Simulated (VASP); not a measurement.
Write the native input for VASP 6.6.1 that does the following.

```yaml
Task: single point
Functional: PBE
Dispersion: D3(BJ)
Potentials_or_basis: VASP PAW PBE potentials, release 64 (As)
Cutoff: 400 eV
k_mesh: 12 × 12 × 1
Occupations: gaussian, width 0.04 eV
Spin: no spin polarisation
Dipole_correction: yes
Further_INCAR_settings: ALGO = Normal; EDIFF = 1e-06; NBANDS = 12; NELMDL = -8
```

The structure of As lies in POSCAR:

```
As
1.0
    3.5708955110      0.0000000000      0.0000000000
   -1.7854477555      3.0924862268      0.0000000000
    0.0000000000      0.0000000000     23.9178377607
As
2
Direct
    0.3333333333      0.6666666667      0.6168167678
    0.6666666667      0.3333333333      0.6774841833
```

One way to write it, as run:

INCAR

```
SYSTEM = As
PREC = Accurate ; ENCUT = 400
EDIFF = 1E-6 ; ISMEAR = 0
SIGMA = 0.04 ; LREAL = .False.
LASPH = .True. ; NELM = 120
ALGO = Normal ; ISIF = 2
LWAVE = .False. ; LCHARG = .False.
LDIPOL = .True. ; IDIPOL = 3
DIPOL = 0.5 0.5 0.647 ; GGA = PE
IVDW = 12 ; NBANDS = 12
GGA_COMPAT = .False. ; NELMDL = -8
```

KPOINTS

```
regular mesh
0
Gamma
  12 12 1
  0 0 0
```

Potentials or basis: VASP PAW PBE potentials, release 64 (As).

The run is started by

```console
$ cat potpaw_PBE.64/As/POTCAR > POTCAR
$ mpirun -np 1 vasp_std > vasp.out
```

It gave:

```json
{
  "Largest force": "0.589 eV/Å",
  "Band gap on the k mesh": "1.32 eV (least direct gap 1.95 eV)",
  "Dispersion energy per atom": "-0.211 eV"
}
```

Run time: 41 s on 1 thread of Intel Xeon 8481C (shared host), peak memory 0.28 GiB.
